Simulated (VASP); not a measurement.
Input of a VASP 6.6.1 run:

Contents of POSCAR:

```
Sc
1.0
    0.0000000000      2.2705000000      2.1796800000
    2.2705000000      0.0000000000      2.1796800000
    2.2705000000      2.2705000000      0.0000000000
Sc
1
Direct
    0.0000000000      0.0000000000      0.0000000000
```

The input INCAR.step1:

```
SYSTEM = Sc
PREC = Accurate ; ENCUT = 520
ISMEAR = 0 ; SIGMA = 0.15
LREAL = .FALSE. ; LASPH = .TRUE.
NELM = 60 ; NBANDS = 12
GGA = PE ; ALGO = Normal
EDIFF = 1E-4 ; LWAVE = .TRUE.
LCHARG = .FALSE.
```

File INCAR.step2:

```
SYSTEM = Sc
PREC = Accurate ; ENCUT = 520
EDIFF = 1E-6 ; ISMEAR = 0
SIGMA = 0.15 ; LREAL = .FALSE.
LASPH = .TRUE. ; NELM = 60
ALGO = Normal ; ISIF = 2
LWAVE = .FALSE. ; LCHARG = .FALSE.
METAGGA = R2SCAN ; LMIXTAU = .TRUE.
NBANDS = 12 ; ISTART = 1
```

Contents of KPOINTS:

```
regular mesh
0
G
  18 18 18
  0 0 0
```

Potentials or basis: VASP PAW PBE potentials, release 64 (Sc_sv).

Command:

```bash
$ cat potpaw_PBE.64/Sc_sv/POTCAR > POTCAR
$ cp INCAR.step1 INCAR
$ mpirun -np 1 vasp_std > vasp.out
$ cp INCAR.step2 INCAR
$ mpirun -np 1 vasp_std > vasp.out
```

Q: Predict the band gap on the k mesh.

A: Zero (an odd number of electrons rules out a gap without spin polarisation).

Q: What does it give for the pressure?

A: 7.0 GPa.

Stress tensor (GPa, compression positive):
```
6.83 0.00 0.00
0.00 6.83 0.00
0.00 0.00 7.32
```

Caveat: the cell differs from its parent crystal (strain +0.000 along x and y, -0.040 along z); the cell stands under pressure; the PAW data sets were made with another functional, which shifts forces and pressure a little.

Cost: the r2SCAN single point behind this took 3.5 min (wall time) on one MPI rank of Intel Xeon Platinum 8488C (Sapphire Rapids). The host was shared, so the time is rough.
